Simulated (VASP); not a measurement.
Input of a VASP 6.6.1 run:

File INCAR:

```
ALGO = Normal
EDIFF = 1E-6
ENCUT = 500
GGA = PE
GGA_COMPAT = False
ISIF = 2
ISMEAR = 0
LASPH = True
LCHARG = True
LELF = True
LREAL = False
LVHAR = True
LWAVE = False
NBANDS = 26
NELM = 120
PREC = Accurate
SIGMA = 0.15
```

KPOINTS

```
k-points
0
Gamma
  4 4 4
```

POSCAR

```
Ga2SiS
1.0
    4.1660241374      0.0000000000      0.0000000000
   -2.0830120687      3.6078827357      0.0000000000
    0.0000000000      0.0000000000      5.8283904840
Ga Si S
2 1 1
Direct
    0.0000000000      0.0000000000      0.5000000000
    0.0000000000      0.0000000000      0.0000000000
    0.6666666667      0.3333333333      0.0000000000
    0.3333333333      0.6666666667      0.5000000000
```

Potentials or basis: VASP PAW PBE potentials, release 64 (Ga_d, Si, S).

The run is started by

```console
$ cat potpaw_PBE.64/Ga_d/POTCAR potpaw_PBE.64/Si/POTCAR potpaw_PBE.64/S/POTCAR > POTCAR
$ mpirun -np 1 vasp_std > vasp.out
```

(1) Predict the pressure.

(2) Estimate the band gap on the k mesh.

Answers

(1) -0.1 GPa.

(2) zero (bands 18 and 19 overlap by 0.65 eV).

Caveat: the k points lie up to 0.44 Å⁻¹ apart, too coarse for converged energies and pressures of a metal.

Cost: the PBE single point behind this (4 atoms in its input) took 44 s of wall time on one MPI rank of Intel Xeon 8481C. The host was shared with other jobs.
